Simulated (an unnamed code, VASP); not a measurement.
This is a calculation of SiC for the unnamed code.

Contents of input.yaml:

```yaml
crystal:
  lattice:
    - [3.095, 0.0, 0.0]
    - [-1.5475, 2.6803486247, 0.0]
    - [0.0, 0.0, 15.17]
  atoms:
    - { symbol: Si, position: [0.6666666667, 0.3333333333, 0.4583] }
    - { symbol: Si, position: [0.3333333333, 0.6666666667, 0.9583] }
    - { symbol: Si, position: [0.6666666667, 0.3333333333, 0.7917] }
    - { symbol: Si, position: [0.3333333333, 0.6666666667, 0.2917] }
    - { symbol: Si, position: [0.0, 0.0, 0.625] }
    - { symbol: Si, position: [0.0, 0.0, 0.125] }
    - { symbol: C, position: [0.6666666667, 0.3333333333, 0.3333] }
    - { symbol: C, position: [0.3333333333, 0.6666666667, 0.8333] }
    - { symbol: C, position: [0.6666666667, 0.3333333333, 0.6667] }
    - { symbol: C, position: [0.3333333333, 0.6666666667, 0.1667] }
    - { symbol: C, position: [0.0, 0.0, 0.5] }
    - { symbol: C, position: [0.0, 0.0, 0.0] }
hamiltonian:
  xc: blyp
  pseudopotentials: { kind: paw }
  dispersion: d4
kpoints:
  mp_grid: { grid: [10, 10, 2] }
scf:
  occupations: { method: fermi_dirac, width: 0.05 }
output:
  forces: true
  stress: true
  eigenvalues: true
```

Potentials or basis: unnamed-code PAW.

Run with:

```sh
$ dft run input.yaml --threads 2 --pin off --max-ram 5120MiB --backend cpu --events-out ev --progress --plain --runs-dir out
```

**Question.** Translate it to VASP 6.6.1. Potentials there: VASP PAW PBE potentials, release 64 (Si, C).

**Answer.** As run (the cutoff follows the program's own potentials):

Contents of INCAR:

```
SYSTEM = SiC
PREC     = Accurate       ! precision mode
ENCUT    = 520            ! plane-wave cutoff, eV
EDIFF    = 1E-6           ! SCF threshold, eV
ISMEAR   = -1             ! smearing method
SIGMA    = 0.05           ! smearing width, eV
LREAL    = .FALSE.        ! projectors in reciprocal space
LASPH    = .TRUE.         ! aspherical terms in the spheres
NELM     = 100            ! most SCF steps
ALGO     = Normal         ! electronic algorithm
ISIF     = 2              ! what is computed and relaxed
LWAVE    = .FALSE.        ! write WAVECAR
LCHARG   = .TRUE.         ! write CHGCAR
GGA      = B5             ! functional
ALDAX    = 1.0          
AGGAX    = 1.0          
AGGAC    = 1.0          
ALDAC    = 0.0          
IVDW     = 13             ! dispersion correction
VDW_S6   = 1.0          
VDW_S8   = 2.34076671   
VDW_A1   = 0.44488865   
VDW_A2   = 4.0933009    
LELF     = .TRUE.         ! ELF
LVHAR    = .TRUE.       
NBANDS   = 36             ! bands
```

The input KPOINTS:

```
Automatic mesh
0
G
  10 10 2
  0 0 0
```

File POSCAR:

```
SiC
1.0
    3.0950000000      0.0000000000      0.0000000000
   -1.5475000000      2.6803486247      0.0000000000
    0.0000000000      0.0000000000     15.1700000000
Si C
6 6
Direct
    0.6666666667      0.3333333333      0.4583000000
    0.3333333333      0.6666666667      0.9583000000
    0.6666666667      0.3333333333      0.7917000000
    0.3333333333      0.6666666667      0.2917000000
    0.0000000000      0.0000000000      0.6250000000
    0.0000000000      0.0000000000      0.1250000000
    0.6666666667      0.3333333333      0.3333000000
    0.3333333333      0.6666666667      0.8333000000
    0.6666666667      0.3333333333      0.6667000000
    0.3333333333      0.6666666667      0.1667000000
    0.0000000000      0.0000000000      0.5000000000
    0.0000000000      0.0000000000      0.0000000000
```

Potentials or basis: VASP PAW PBE potentials, release 64 (Si, C).

Command:

```console
$ cat potpaw_PBE.64/Si/POTCAR potpaw_PBE.64/C/POTCAR > POTCAR
$ mpirun -np 1 vasp_std > vasp.out
```

Both were run:

|  | VASP | unnamed code | unnamed code less VASP |
| --- | --- | --- | --- |
| gap on the k mesh at the Fermi level (eV) | 2.33 | 2.33 | -0.004 |
| least direct gap on the mesh (eV) | 3.42 | 3.41 | -0.011 |
| pressure (GPa) | -3.1 | -3.7 | -0.59 |
| traceless stress, the component that is largest in VASP (GPa) | 0.62 | 0.61 | -0.012 |
| rms of the force components (eV/Å) | 0.040 | 0.039 | -0.0011 |

VASP's potentials were made for PBE, not for BLYP. Atom by atom the forces differ by 0.002 eV/Å (rms over components).

Cost of the runs:

- unnamed code: 4.8 s of wall time on 2 threads of an Arm Neoverse V2, started by `dft run input.yaml --threads 2 --pin off --max-ram 5120MiB --backend cpu --events-out ev --progress --plain --runs-dir out`.

Each run was timed once on a shared host, so it is rough. A run may also have computed things that aren't shown. The unnamed code was a development build.
